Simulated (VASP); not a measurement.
# WSeS in VASP: notebook, part 2 of 2

VASP 6.6.1.

### Step 3. Single point, PBE+D3(BJ)

This run uses another cell than the first one.

INCAR

```
ALGO     = Normal         # electronic algorithm
DIPOL    = 0.5 0.5 0.500
EDIFF    = 1E-6           # SCF threshold, eV
ENCUT    = 400            # plane-wave cutoff, eV
GGA      = PE             # functional
GGA_COMPAT= F            
IDIPOL   = 3            
ISIF     = 2              # what is computed and relaxed
ISMEAR   = 0              # smearing method
IVDW     = 12             # dispersion correction
LASPH    = T              # aspherical terms in the spheres
LCHARG   = F              # write CHGCAR
LDIPOL   = T            
LREAL    = F              # projectors in reciprocal space
LWAVE    = F              # write WAVECAR
NBANDS   = 20             # bands
NELM     = 120            # most SCF steps
NELMDL   = -8           
PREC     = Accurate       # precision mode
SIGMA    = 0.02           # smearing width, eV
```

KPOINTS

```
k-points
0
Gamma
  12 12 1
```

POSCAR

```
WSeS
1.0
    3.2640000000      0.0000000000      0.0000000000
   -1.6320000000      2.8267069180      0.0000000000
    0.0000000000      0.0000000000     32.0000000000
W S Se
1 1 1
Direct
    0.0000000000      0.0000000000      0.5019759505
    0.3333333333      0.6666666667      0.5526930488
    0.3333333333      0.6666666667      0.4454742988
```

Potentials or basis: VASP PAW PBE potentials, release 64 (W_sv, S, Se).

Launch:

```
cat potpaw_PBE.64/W_sv/POTCAR potpaw_PBE.64/S/POTCAR potpaw_PBE.64/Se/POTCAR > POTCAR
mpirun -np 1 vasp_std > vasp.out
```

OUTCAR:

```text
EDIFF = 1E-6
   ENCUT = 400
   GGA = PE
   ISIF = 2
   ISMEAR = 0
   IVDW = 12
   LASPH = T
   LREAL = F
   NELM = 120
   NELMDL = -8
   PREC = Accurate
 IVDW          = 12

 ion  position               nearest neighbor table
   1  0.000  0.000  0.502-   2 2.49   2 2.49   2 2.49   3 2.61   3 2.61   3 2.61
   2  0.333  0.667  0.553-   1 2.49   1 2.49   1 2.49
   3  0.333  0.667  0.445-   1 2.61   1 2.61   1 2.61

  LATTYP: Found a hexagonal cell.
 ALAT       =     3.2640000000
 C/A-ratio  =     9.8039215686

  Lattice vectors:

[... 628 lines left out ...]

  FORCE on cell =-STRESS in cart. coord.  units (eV):
  Direction    XX          YY          ZZ          XY          YZ          ZX
  --------------------------------------------------------------------------------------
  -------------------------------------------------------------------------------------
  Total      -2.97958    -2.97958    -5.46701    -0.00000    -0.00000     0.00000
  in kB     -16.16907   -16.16907   -29.66738    -0.00000    -0.00000     0.00000
  external pressure =      -20.67 kB  Pullay stress =        0.00 kB

 VOLUME and BASIS-vectors are now :
 -----------------------------------------------------------------------------
  energy-cutoff  :      400.00
  volume of cell :      295.24
      direct lattice vectors                 reciprocal lattice vectors
     3.264000000  0.000000000  0.000000000     0.306372549  0.176884274  0.000000000
    -1.632000000  2.826706918  0.000000000     0.000000000  0.353768547  0.000000000
     0.000000000  0.000000000 32.000000000     0.000000000  0.000000000  0.031250000

 POSITION                                       TOTAL-FORCE (eV/Angst)
 -----------------------------------------------------------------------------------
      0.00000      0.00000     16.06323         0.000000      0.000000      0.004908
     -0.00000      1.88447     17.68618        -0.000000     -0.000000     -1.589242
     -0.00000      1.88447     14.25518        -0.000000      0.000000      1.584334
 -----------------------------------------------------------------------------------
    total drift:                                0.000000     -0.000000      0.000076

  FREE ENERGIE OF THE ION-ELECTRON SYSTEM (eV)
  ---------------------------------------------------
  free  energy   TOTEN  =       -23.3994879145 eV

  energy  without entropy=      -23.3994879145  energy(sigma->0) =      -23.39948791

 vacuum level on the upper side and lower side of the slab         2.619         1.889
```

OSZICAR:

```text
N       E                     dE             d eps       ncg     rms          rms(c)
DAV:   1     0.151659045964E+03    0.15166E+03   -0.11520E+04   976   0.790E+02
DAV:   2    -0.789566622010E+01   -0.15955E+03   -0.15396E+03  1048   0.193E+02
DAV:   3    -0.235994971581E+02   -0.15704E+02   -0.15639E+02  1072   0.598E+01
[... 18 lines left out ...]
DAV:  22    -0.224719977522E+02   -0.22348E-04   -0.42284E-07   804   0.254E-03    0.110E-03
DAV:  23    -0.224720134663E+02   -0.15714E-04   -0.43024E-07   816   0.221E-03    0.125E-03
DAV:  24    -0.224720170911E+02   -0.36248E-05   -0.50691E-08   680   0.978E-04    0.410E-04
DAV:  25    -0.224720201458E+02   -0.30547E-05   -0.72098E-08   628   0.864E-04    0.316E-04
DAV:  26    -0.224720205273E+02   -0.38151E-06   -0.29384E-09   588   0.284E-04
   1 F= -.23399488E+02 E0= -.23399488E+02  d E =-.122336E-11
```

Wall time 2.1 min (1 thread of Intel Xeon (Emerald Rapids), shared host); peak memory 0.38 GiB.

Results:

```
Free energy                : -23.3995 eV
Largest force              : 1.589 eV/Å
Band gap on the k mesh     : 1.51 eV (least direct gap 1.83 eV)
Dispersion energy per atom : -0.309 eV
```

Forces on the atoms (eV/Å):
```
W    0.000  0.000  0.005
S    0.000  0.000 -1.589
Se   0.000  0.000  1.584
```

Caveat: spin-orbit coupling is left out, which moves the levels of the heavy elements.

### Step 4. Single point, PBE+D3(BJ)

This run uses another cell than the first one.

INCAR

```
ALGO = Normal ; DIPOL = 0.5 0.5 0.500
EDIFF = 1E-6 ; ENCUT = 400
GGA = PE ; GGA_COMPAT = False
IDIPOL = 3 ; ISIF = 2
ISMEAR = 0 ; IVDW = 12
LASPH = True ; LCHARG = True
LDIPOL = True ; LELF = True
LREAL = False ; LVACPOTAV = True
LVHAR = True ; LWAVE = False
NBANDS = 20 ; NELM = 120
NELMDL = -8 ; PREC = Accurate
SIGMA = 0.02
```

KPOINTS is that of step 3.

POSCAR

```
WSeS
1.0
    3.3070000000      0.0000000000      0.0000000000
   -1.6535000000      2.8639460103      0.0000000000
    0.0000000000      0.0000000000     32.0000000000
W S Se
1 1 1
Direct
    0.0000000000      0.0000000000      0.5017373861
    0.3333333333      0.6666666667      0.5482711738
    0.3333333333      0.6666666667      0.4498961738
```

Potentials or basis: VASP PAW PBE potentials, release 64 (W_sv, S, Se).

Launch:

```
cat potpaw_PBE.64/W_sv/POTCAR potpaw_PBE.64/S/POTCAR potpaw_PBE.64/Se/POTCAR > POTCAR
mpirun -np 1 vasp_std > vasp.out
```

OUTCAR:

```text
EDIFF = 1E-6
   ENCUT = 400
   GGA = PE
   ISIF = 2
   ISMEAR = 0
   IVDW = 12
   LASPH = True
   LREAL = False
   NELM = 120
   NELMDL = -8
   PREC = Accurate
 IVDW          = 12

 ion  position               nearest neighbor table
   1  0.000  0.000  0.502-   2 2.42   2 2.42   2 2.42   3 2.53   3 2.53   3 2.53
   2  0.333  0.667  0.548-   1 2.42   1 2.42   1 2.42
   3  0.333  0.667  0.450-   1 2.53   1 2.53   1 2.53

  LATTYP: Found a hexagonal cell.
 ALAT       =     3.3070000000
 C/A-ratio  =     9.6764439069

  Lattice vectors:

[... 627 lines left out ...]
  FORCE on cell =-STRESS in cart. coord.  units (eV):
  Direction    XX          YY          ZZ          XY          YZ          ZX
  --------------------------------------------------------------------------------------
  -------------------------------------------------------------------------------------
  Total      -1.72737    -1.72737     1.59390     0.00000     0.00000     0.00000
  in kB      -9.13161    -9.13161     8.42600     0.00000     0.00000     0.00000
  external pressure =       -3.28 kB  Pullay stress =        0.00 kB

 VOLUME and BASIS-vectors are now :
 -----------------------------------------------------------------------------
  energy-cutoff  :      400.00
  volume of cell :      303.07
      direct lattice vectors                 reciprocal lattice vectors
     3.307000000  0.000000000  0.000000000     0.302388872  0.174584297  0.000000000
    -1.653500000  2.863946010  0.000000000     0.000000000  0.349168593  0.000000000
     0.000000000  0.000000000 32.000000000     0.000000000  0.000000000  0.031250000

 POSITION                                       TOTAL-FORCE (eV/Angst)
 -----------------------------------------------------------------------------------
      0.00000      0.00000     16.05560         0.000000      0.000000      0.103957
     -0.00000      1.90930     17.54468        -0.000000     -0.000000      0.459504
     -0.00000      1.90930     14.39668        -0.000000     -0.000000     -0.563462
 -----------------------------------------------------------------------------------
    total drift:                                0.000000     -0.000000     -0.000322

  FREE ENERGIE OF THE ION-ELECTRON SYSTEM (eV)
  ---------------------------------------------------
  free  energy   TOTEN  =       -23.5048395553 eV

  energy  without entropy=      -23.5048395553  energy(sigma->0) =      -23.50483956

 vacuum level on the upper side and lower side of the slab         2.565         1.896
```

OSZICAR:

```text
N       E                     dE             d eps       ncg     rms          rms(c)
DAV:   1     0.151279240329E+03    0.15128E+03   -0.11421E+04   952   0.781E+02
DAV:   2    -0.852517649592E+01   -0.15980E+03   -0.15552E+03  1092   0.190E+02
DAV:   3    -0.236003722915E+02   -0.15075E+02   -0.15018E+02  1056   0.592E+01
[... 18 lines left out ...]
DAV:  22    -0.225741002946E+02   -0.16432E-04   -0.19920E-07   780   0.161E-03    0.160E-03
DAV:  23    -0.225741112831E+02   -0.10988E-04   -0.35766E-07   800   0.148E-03    0.337E-04
DAV:  24    -0.225741147551E+02   -0.34720E-05   -0.61411E-08   708   0.667E-04    0.196E-04
DAV:  25    -0.225741160441E+02   -0.12891E-05   -0.21210E-08   596   0.392E-04    0.153E-04
DAV:  26    -0.225741166013E+02   -0.55718E-06   -0.72824E-09   572   0.261E-04
   1 F= -.23504840E+02 E0= -.23504840E+02  d E =-.344693E-14
```

It took 4.2 min on 1 thread of Intel Xeon 8481C, shared host; peak memory 0.38 GiB.

Results:

```yaml
Free_energy: -23.5048 eV
Largest_force: 0.563 eV/Å
Band_gap_on_the_k_mesh: 1.17 eV (least direct gap 1.43 eV)
Dispersion_energy_per_atom: -0.310 eV
```

Forces in eV/Å, atoms in the order of the input:
```
W    0.000  0.000  0.104
S    0.000  0.000  0.460
Se   0.000  0.000 -0.563
```

Caveat: spin-orbit coupling is left out, which moves the levels of the heavy elements.

### Step 5. Summary

| cell | gap on the mesh (eV) | largest force (eV/Å) |
| --- | --- | --- |
| a = 3.093, b = 3.093, c = 32.000 Å, angles 90.0, 90.0, 120.0°, 3 atoms, atomic positions A | 1.99 | 2.40 |
| a = 3.264, b = 3.264, c = 32.000 Å, angles 90.0, 90.0, 120.0°, 3 atoms, atomic positions B | 1.51 | 1.59 |
| a = 3.307, b = 3.307, c = 32.000 Å, angles 90.0, 90.0, 120.0°, 3 atoms, atomic positions A | 1.17 | 0.56 |

Alike in all rows: task single point; level PBE+D3(BJ); potentials or basis VASP PAW PBE potentials, release 64 (W_sv, S, Se); no spin polarisation; k mesh 12 × 12 × 1; cutoff (eV) 400; smearing gaussian 0.02 eV.

Caveats: spin-orbit coupling is left out, which moves the levels of the heavy elements.

Absolute energies hang on the potentials; compare differences alone.
